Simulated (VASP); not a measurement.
Crystal: Ge.

```
CELL_PARAMETERS angstrom
4.06805 0.00000 0.00000
0.00000 5.75309 0.00000
0.00000 0.00000 4.08044
ATOMIC_POSITIONS crystal
Ge 0.00000 0.00000 0.00000
Ge 0.50000 0.50000 0.50000
Ge 0.00000 0.25000 0.50000
Ge 0.50000 0.75000 0.00000
```

Base run:

- Program: VASP 6.6.1
- Functional: PBE
- Potentials or basis: VASP PAW PBE potentials, release 64 (Ge_d)
- Cutoff: 500 eV
- k mesh: 4 × 4 × 4
- Occupations: gaussian, width 0.1 eV
- Spin: no spin polarisation

Its results: band gap on the k mesh 0.01 eV; pressure 0.4 GPa; largest force 0.028 eV/Å.

Q: The run is repeated on the same cell with these changes: k mesh from 4 × 4 × 4 to 10 × 8 × 10. What comes out?

A: Band gap on the k mesh 0.01 eV; pressure 0.0 GPa; largest force 0.023 eV/Å.

Caveats: the smearing spreads over this small gap.

A k mesh can miss the band edges.

Of two timed runs behind this (PBE single point; inputs of 4 atoms), the shorter took 1.9 min of wall time and the longer 8.9 min, on one MPI rank of virtual AMD Turin. Launch command: `mpirun -np 1 vasp_std > vasp.out`. The hosts were shared with other jobs, which can slow a run.
